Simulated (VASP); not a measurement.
Input of a VASP 6.6.1 run:

File INCAR:

```
  PREC = Accurate
  ENCUT = 600
  EDIFF = 1E-6
  ISMEAR = -1
  SIGMA = 0.05
  LREAL = F
  LASPH = T
  NELM = 200
  ALGO = Normal
  ISIF = 2
  LWAVE = F
  LCHARG = F
  ISPIN = 2
  MAGMOM = 2.5 0
  LORBIT = 11
  LMAXMIX = 4
  GGA = PS
  NBANDS = 20
  GGA_COMPAT = F
```

The input KPOINTS:

```
Automatic mesh
0
Gamma
  13 13 7
```

The input POSCAR:

```
CoIr
1.0
    2.6746400000      0.0000000000      0.0000000000
   -1.3373200000      2.3163060000      0.0000000000
    0.0000000000      0.0000000000      4.1025210000
Co Ir
1 1
Direct
    0.0000000000      0.0000000000      0.0000000000
    0.6666666667      0.3333333333      0.5000000000
```

Potentials or basis: VASP PAW PBE potentials, release 64 (Co, Ir).

Command:

```bash
$ cat potpaw_PBE.64/Co/POTCAR potpaw_PBE.64/Ir/POTCAR > POTCAR
$ mpirun -np 1 vasp_std > vasp.out
```

Question: Estimate the pressure.

Answer: -4.8 GPa.

Question: Estimate the net moment.

Answer: 1.84 μB per cell.

Stress tensor (GPa, compression positive):
```
-6.50  0.00  0.00
 0.00 -6.50  0.00
 0.00  0.00 -1.45
```

Caveat: the stress differs along the axes, from -6 to -1 GPa; the PAW data sets were made with another functional, which shifts forces and pressure a little.

Time and hardware: the PBEsol single point behind this (2 atoms in its input) took 1.8 min (wall time) on one MPI rank of Intel Xeon 8481C. The host was shared with other jobs.
